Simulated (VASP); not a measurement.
A run of VASP 6.6.1:

Contents of INCAR:

```
PREC = Accurate
ENCUT = 600
EDIFF = 1E-7
ISMEAR = 0
SIGMA = 0.1
LREAL = F
LASPH = T
NELM = 120
ALGO = Normal
ISIF = 3
LWAVE = F
LCHARG = F
GGA = PE
IVDW = 12
IBRION = 2
NSW = 100
EDIFFG = -0.002
GGA_COMPAT = F
NELMIN = 4
```

KPOINTS

```
regular mesh
0
Gamma
  16 16 16
```

The input POSCAR:

```
TiC
1.0
    0.0000000000      2.1500000000      2.1500000000
    2.1500000000      0.0000000000      2.1500000000
    2.1500000000      2.1500000000      0.0000000000
Ti C
1 1
Direct
    0.0000000000      0.0000000000      0.0000000000
    0.5000000000      0.5000000000      0.5000000000
```

Potentials or basis: VASP PAW PBE potentials, release 64 (Ti_sv, C).

Run with:

```sh
$ cat potpaw_PBE.64/Ti_sv/POTCAR potpaw_PBE.64/C/POTCAR > POTCAR
$ mpirun -np 1 vasp_std > vasp.out
```

Hardware: 1 thread of AMD EPYC (Zen 3), on a shared host.

Question: Estimate the wall time of this run.

Answer: Wall time 91 s on 1 thread of AMD EPYC (Zen 3), on a shared host, peak memory 0.16 GiB. Counts: scf iterations 36, k points 145, ion steps 3.
